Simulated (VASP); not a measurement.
# Cs (Im-3m) in VASP: a series of runs

Cs is run at these levels: PBE, r2SCAN; tasks: single point.

All numbers are computed with VASP 6.6.1; they aren't measurements. Logs are shortened: lines on timing, memory, paths and dates and some standing lists are left out, and cuts for length are marked.

## 1. The cell of the first run

Symmetry: Im-3m, No. 229, cubic system. Conventional cell: a = 6.181 Å, b = 6.181 Å, c = 6.181 Å, α = 90.00°, β = 90.00°, γ = 90.00°.

## 2. Single point, PBE (118.09 Å³/atom)

File INCAR:

```
SYSTEM = Cs
PREC     = Accurate       ! precision mode
ENCUT    = 500            ! plane-wave cutoff, eV
EDIFF    = 1E-6           ! SCF threshold, eV
ISMEAR   = 0              ! smearing method
SIGMA    = 0.05           ! smearing width, eV
LREAL    = .FALSE.        ! projectors in reciprocal space
LASPH    = .TRUE.         ! aspherical terms in the spheres
NELM     = 120            ! most SCF steps
ALGO     = Normal         ! electronic algorithm
ISIF     = 2              ! what is computed and relaxed
LWAVE    = .FALSE.        ! write WAVECAR
LCHARG   = .TRUE.         ! write CHGCAR
GGA      = PE             ! functional
LELF     = .TRUE.         ! ELF
LVHAR    = .TRUE.       
NBANDS   = 10             ! bands
GGA_COMPAT= .FALSE.
```

File KPOINTS:

```
regular mesh
0
G
  6 6 6
  0 0 0
```

File POSCAR:

```
Cs
1.0
   -3.0906531618      3.0906531618      3.0906531618
    3.0906531618     -3.0906531618      3.0906531618
    3.0906531618      3.0906531618     -3.0906531618
Cs
1
Direct
    0.0000000000      0.0000000000      0.0000000000
```

Potentials or basis: VASP PAW PBE potentials, release 64 (Cs_sv).

Started as:

```console
$ cat potpaw_PBE.64/Cs_sv/POTCAR > POTCAR
$ mpirun -np 1 vasp_std > vasp.out
```

OUTCAR:

```text
SYSTEM = Cs
   PREC = Accurate
   ENCUT = 500
   EDIFF = 1E-6
   ISMEAR = 0
   LREAL = .FALSE.
   LASPH = .TRUE.
   NELM = 120
   ISIF = 2
   GGA = PE

 ion  position               nearest neighbor table
   1  0.000  0.000  0.000-

  LATTYP: Found a body centered cubic cell.
 ALAT       =     6.1813063236

  Lattice vectors:

 A1 = (  -3.0906531618,   3.0906531618,   3.0906531618)
 A2 = (   3.0906531618,  -3.0906531618,   3.0906531618)
 A3 = (   3.0906531618,   3.0906531618,  -3.0906531618)

Analysis of symmetry for initial positions (statically):
=====================================================================
 Subroutine PRICEL returns:
 Original cell was already a primitive cell.

 Routine SETGRP: Setting up the symmetry group for a
 body centered cubic supercell.

 Subroutine GETGRP returns: Found 48 space group operations
 (whereof 48 operations were pure point group operations)
 out of a pool of 48 trial point group operations.

The static configuration has the point symmetry O_h .

Analysis of symmetry for dynamics (positions and initial velocities):
=====================================================================
 Subroutine PRICEL returns:
 Original cell was already a primitive cell.

 Routine SETGRP: Setting up the symmetry group for a
 body centered cubic supercell.

 Subroutine GETGRP returns: Found 48 space group operations
 (whereof 48 operations were pure point group operations)
 out of a pool of 48 trial point group operations.

The dynamic configuration has the point symmetry O_h .

 Subroutine INISYM returns: Found 48 space group operations
 (whereof 48 operations are pure point group operations),
 and found     1 'primitive' translations

----------------------------------------------------------------------------------------

                                     Primitive cell

  volume of cell :     118.0894

  direct lattice vectors                    reciprocal lattice vectors
    -3.090653162  3.090653162  3.090653162     0.000000000  0.161778101  0.161778101
     3.090653162 -3.090653162  3.090653162     0.161778101  0.000000000  0.161778101
     3.090653162  3.090653162 -3.090653162     0.161778101  0.161778101  0.000000000

  length of vectors
     5.353168305  5.353168305  5.353168305     0.228788785  0.228788785  0.228788785

  position of ions in fractional coordinates (direct lattice)
     0.000000000  0.000000000  0.000000000

  ion indices of the primitive-cell ions
   primitive index   ion index
                 1           1

----------------------------------------------------------------------------------------

 KPOINTS: regular mesh

Automatic generation of k-mesh.
 Grid dimensions read from file:
 generate k-points for:    6    6    6

 Generating k-lattice:

  Cartesian coordinates                     Fractional coordinates (reciprocal lattice)
     0.000000000  0.026963017  0.026963017     0.166666667  0.000000000  0.000000000
     0.026963017  0.000000000  0.026963017     0.000000000  0.166666667  0.000000000
     0.026963017  0.026963017  0.000000000     0.000000000  0.000000000  0.166666667

  Length of vectors
     0.038131464  0.038131464  0.038131464

  Shift w.r.t. Gamma in fractional coordinates (k-lattice)
     0.000000000  0.000000000  0.000000000

 Subroutine IBZKPT returns following result:
 ===========================================

 Found     16 irreducible k-points:

 Following reciprocal coordinates:
            Coordinates               Weight
  0.000000  0.000000  0.000000      1.000000
  0.166667  0.000000  0.000000     12.000000
  0.333333  0.000000  0.000000     12.000000
  0.500000  0.000000  0.000000      6.000000
  0.166667  0.166667  0.000000     24.000000
  0.333333  0.166667  0.000000     48.000000
[... 8 lines left out ...]
  0.500000  0.500000  0.333333     12.000000
  0.500000  0.500000  0.500000      1.000000
   k-points           NKPTS =     16   k-points in BZ     NKDIM =     16   number of bands    NBANDS=     10
   number of dos      NEDOS =    301   number of ions     NIONS =      1
   total plane-waves  NPLWV =  64000
   dimension x,y,z NGX =    40 NGY =   40 NGZ =   40
   dimension x,y,z NGXF=    80 NGYF=   80 NGZF=   80
   ions per type =               1
   NGX,Y,Z   is equivalent  to a cutoff of  12.42, 12.42, 12.42 a.u.
   NGXF,Y,Z  is equivalent  to a cutoff of  24.84, 24.84, 24.84 a.u.
 SYSTEM =  Cs
   PREC   = accura    normal or accurate (medium, high low for compatibility)
   ISTART =      0    job   : 0-new  1-cont  2-samecut
   ICHARG =      2    charge: 1-file 2-atom 10-const
   ISPIN  =      1    spin polarized calculation?
   LNONCOLLINEAR =      F non collinear calculations
   LSORBIT =      F    spin-orbit coupling
   LASPH  =      T    aspherical Exc in radial PAW
   ENCUT  =  500.0 eV  36.75 Ry    6.06 a.u.   9.76  9.76  9.76*2*pi/ulx,y,z
   NELM   =    120;   NELMIN=  2; NELMDL= -5     # of ELM steps
   EDIFF  = 0.1E-05   stopping-criterion for ELM
   LREAL  =      F    real-space projection
   EDIFFG = 0.1E-04   stopping-criterion for IOM
   NSW    =      0    number of steps for IOM
   IBRION =     -1    ionic relax: 0-MD 1-quasi-New 2-CG
   NFREE  =      0    steps in history (QN), initial steepest desc. (CG)
   ISIF   =      2    stress and relaxation
   ISYM   =      2    0-nonsym 1-usesym 2-fastsym
   POTIM  = 0.5000    time-step for ionic-motion
   TEBEG  =    0.0;   TEEND  =   0.0 temperature during run
   PSTRESS=    0.0 pullay stress
   NELECT =       9.0000    total number of electrons
   NUPDOWN=      -1.0000    fix difference up-down
   EMIN   =  10.00;   EMAX   =-10.00  energy-range for DOS
   EFERMI =   0.00;   METHOD = LEGACY
   ISMEAR =     0;   SIGMA  =   0.05  broadening in eV -4-tet -1-fermi 0-gaus
   EFERMI_NEDOS =   21; number of points for ismear=-14 and -15
   IALGO  =     38    algorithm
   IMIX   =      4    mixing-type and parameters
     AMIX     =   0.40;   BMIX     =  1.00
     AMIX_MAG =   1.60;   BMIX_MAG =  1.00
  volume/ion in A,a.u.               =     118.09       796.91
  Fermi-wavevector in a.u.,A,eV,Ry     =   0.694095  1.311649  6.554844  0.481767
  Thomas-Fermi vector in A             =   1.776492
   LORBIT       =      0    0 simple, 1 ext, 2 COOP (PROOUT), +10 PAW based schemes
   GGA     = PE    functional components
   LHFCALC =     F    Hartree Fock is set to
   AEXX    =    0.0000 exact exchange contribution
   IVDW    =     0    specifies the selected vdW correction
   LEPSILON=     F    determine dielectric tensor
   LRPA    =     F    only Hartree local field effects (RPA)
 non-spin polarized calculation
 Gauss-broadening in eV      SIGMA  =   0.05
  energy-cutoff  :      500.00
  volume of cell :      118.09
 maximum number of plane-waves:      3043
   NGX = 19   NGY = 19   NGZ = 19

 number of electron       9.0000002 magnetization

 Free energy of the ion-electron system (eV)
  ---------------------------------------------------
  ext. energy  EPLUGINS =         0.00000000
  ---------------------------------------------------
  free energy    TOTEN  =        -0.83699507 eV

  energy without entropy =       -0.83032422  energy(sigma->0) =       -0.83365964

 E-fermi :   0.4052     XC(G=0):  -5.3409

 val. band max:        0.2752955353   @ k =   0.1667   0.1667   0.1667
 cond. band min:       0.4130532905   @ k =   0.3333   0.1667   0.0000
 fundamental gap:      0.1377577552
 Fermi energy:         0.4052160306

 k-point     1 :       0.0000    0.0000    0.0000
  band No.  band energies     occupation
      1     -23.4834      2.00000
      2     -10.2306      2.00000
      3     -10.2306      2.00000
      4     -10.2306      2.00000
      5      -1.2627      2.00000
      6       2.8648      0.00000
      7       2.8648      0.00000
      8       2.8648      0.00000
      9       3.7047      0.00000
     10       3.7047      0.00000

 k-point     2 :       0.1667    0.0000    0.0000
  band No.  band energies     occupation
      1     -23.4819      2.00000
      2     -10.2627      2.00000
      3     -10.2411      2.00000
      4     -10.2306      2.00000
      5      -0.9699      2.00000
      6       2.5167      0.00000
      7       2.5872      0.00000
      8       3.1611      0.00000
      9       3.4853      0.00000
     10       3.6739      0.00000

 k-point     3 :       0.3333    0.0000    0.0000
  band No.  band energies     occupation
      1     -23.4790      2.00000
      2     -10.3252      2.00000
      3     -10.2620      2.00000
      4     -10.2306      2.00000
      5      -0.2116      2.00000
      6       1.7300      0.00000
      7       2.1907      0.00000
      8       3.6314      0.00000
      9       3.8096      0.00000
     10       4.0115      0.00000

 k-point     4 :       0.5000    0.0000    0.0000
  band No.  band energies     occupation
      1     -23.4775      2.00000
      2     -10.3556      2.00000
      3     -10.2724      2.00000
      4     -10.2306      2.00000
      5       0.4347      0.40376
      6       1.2343      0.00000
      7       2.0346      0.00000
      8       3.5328      0.00000
      9       4.1415      0.00000
     10       4.6662      0.00000
[... 118 lines left out ...]
 k-point    14 :      -0.3333    0.3333    0.3333
  band No.  band energies     occupation
      1     -23.4753      2.00000
      2     -10.3131      2.00000
      3     -10.2969      2.00000
      4     -10.2969      2.00000
      5       0.6176      0.00000
      6       1.4531      0.00000
      7       2.7782      0.00000
      8       2.7782      0.00000
      9       3.0358      0.00000
     10       4.0792      0.00000

 k-point    15 :       0.5000    0.5000    0.3333
  band No.  band energies     occupation
      1     -23.4740      2.00000
      2     -10.3291      2.00000
      3     -10.3083      2.00000
      4     -10.2982      2.00000
      5       1.0936      0.00000
      6       1.1275      0.00000
      7       2.4710      0.00000
      8       2.8832      0.00000
      9       3.5494      0.00000
     10       4.8309      0.00000

 k-point    16 :       0.5000    0.5000    0.5000
  band No.  band energies     occupation
      1     -23.4729      2.00000
      2     -10.3202      2.00000
      3     -10.3202      2.00000
      4     -10.3202      2.00000
      5       1.0591      0.00000
      6       1.0591      0.00000
      7       3.3335      0.00000
      8       3.3335      0.00000
      9       3.3335      0.00000
     10       4.7155      0.00000

------------------------ aborting loop because EDIFF is reached ----------------------------------------

  FORCE on cell =-STRESS in cart. coord.  units (eV):
  Direction    XX          YY          ZZ          XY          YZ          ZX
  --------------------------------------------------------------------------------------
  -------------------------------------------------------------------------------------
  Total       -0.0090011     -0.0090011     -0.0090011      0.0000000     -0.0000000     -0.0000000
  in kB       -0.1221220     -0.1221220     -0.1221220      0.0000000     -0.0000000     -0.0000000
  external PRESSURE =      -0.1221220 kB  Pullay stress =       0.0000000 kB

 VOLUME and BASIS-vectors are now :
 -----------------------------------------------------------------------------
  energy-cutoff  :      500.00
  volume of cell :      118.09
      direct lattice vectors                 reciprocal lattice vectors
    -3.090653162  3.090653162  3.090653162     0.000000000  0.161778101  0.161778101
     3.090653162 -3.090653162  3.090653162     0.161778101  0.000000000  0.161778101
     3.090653162  3.090653162 -3.090653162     0.161778101  0.161778101  0.000000000

 POSITION                                       TOTAL-FORCE (eV/Angst)
 -----------------------------------------------------------------------------------
      0.00000      0.00000      0.00000        -0.000000      0.000000     -0.000000
 -----------------------------------------------------------------------------------
    total drift:                               -0.000000      0.000000     -0.000000

  FREE ENERGIE OF THE ION-ELECTRON SYSTEM (eV)
  ---------------------------------------------------
  free  energy   TOTEN  =        -0.8369950668 eV

  energy  without entropy=       -0.8303242222  energy(sigma->0) =       -0.83365964
```

It took 24 s on 1 thread of Intel Xeon 8481C, shared host; peak memory 0.23 GiB.

What came out:

```yaml
Free_energy: -0.8370 eV
Pressure: 0.0 GPa
Band_gap_on_the_k_mesh: zero (an odd number of electrons rules out a gap without spin polarisation)
```

Levels at points of the mesh, in eV from the Fermi level:
| k point | band 1 | band 2 | band 3 | band 4 | band 5 | band 6 | band 7 | band 8 | band 9 |
| --- | --- | --- | --- | --- | --- | --- | --- | --- | --- |
| (0.00, 0.00, 0.00) | -23.89 | -10.64 | -10.64 | -10.64 | -1.67 | 2.46 | 2.46 | 2.46 | 3.30 |
| (0.50, 0.00, 0.00) | -23.88 | -10.76 | -10.68 | -10.64 | 0.03 | 0.83 | 1.63 | 3.13 | 3.74 |
| (0.50, 0.50, 0.50) | -23.88 | -10.73 | -10.73 | -10.73 | 0.65 | 0.65 | 2.93 | 2.93 | 2.93 |

Caveat: spin-orbit coupling is left out, which moves the levels of the heavy elements.

## 3. Single point, r2SCAN (124.10 Å³/atom)

This run uses another cell than the first one, of 124.10 Å³/atom.

File POSCAR:

```
Cs
1.0
   -3.1422384583      3.1422384583      3.1422384583
    3.1422384583     -3.1422384583      3.1422384583
    3.1422384583      3.1422384583     -3.1422384583
Cs
1
Direct
    0.0000000000      0.0000000000      0.0000000000
```

File INCAR.step1:

```
ALGO = Normal ; EDIFF = 1E-5
ENCUT = 550 ; GGA = PE
GGA_COMPAT = False ; ISMEAR = 0
LASPH = True ; LCHARG = False
LREAL = False ; LWAVE = True
NBANDS = 10 ; NELM = 120
PREC = Accurate ; SIGMA = 0.05
```

File INCAR.step2:

```
ALGO = Normal ; EDIFF = 1E-6
ENCUT = 550 ; GGA_COMPAT = False
ISIF = 2 ; ISMEAR = 0
ISTART = 1 ; LASPH = True
LCHARG = True ; LELF = True
LMIXTAU = True ; LREAL = False
LVHAR = True ; LWAVE = False
METAGGA = R2SCAN ; NBANDS = 10
NELM = 120 ; PREC = Accurate
SIGMA = 0.05
```

File KPOINTS:

```
k-points
0
Gamma
  10 10 10
```

Potentials or basis: VASP PAW PBE potentials, release 64 (Cs_sv).

Started as:

```console
$ cat potpaw_PBE.64/Cs_sv/POTCAR > POTCAR
$ cp INCAR.step1 INCAR
$ mpirun -np 1 vasp_std > vasp.out
$ cp INCAR.step2 INCAR
$ mpirun -np 1 vasp_std > vasp.out
```

Wall time 4.5 min (1 thread of Intel Xeon 8481C, shared host); peak memory 0.31 GiB.

The run converged. Its results:

```yaml
Free_energy: -25.0161 eV
Pressure: 0.0 GPa
Band_gap_on_the_k_mesh: zero (an odd number of electrons rules out a gap without spin polarisation)
```

Levels at points of the mesh, in eV from the Fermi level:
| k point | band 2 | band 3 | band 4 | band 5 | band 6 | band 7 |
| --- | --- | --- | --- | --- | --- | --- |
| (0.00, 0.00, 0.00) | -11.23 | -11.23 | -11.23 | -1.72 | 2.75 | 2.75 |
| (0.50, 0.00, 0.00) | -11.34 | -11.27 | -11.23 | 0.12 | 0.71 | 1.84 |
| (0.50, 0.50, 0.50) | -11.31 | -11.31 | -11.31 | 0.70 | 0.70 | 3.04 |

Caveat: the PAW data sets were made with another functional, which shifts forces and pressure a little; spin-orbit coupling is left out, which moves the levels of the heavy elements.

The gap in the log of VASP goes by the Fermi energy; the results here count the filled bands.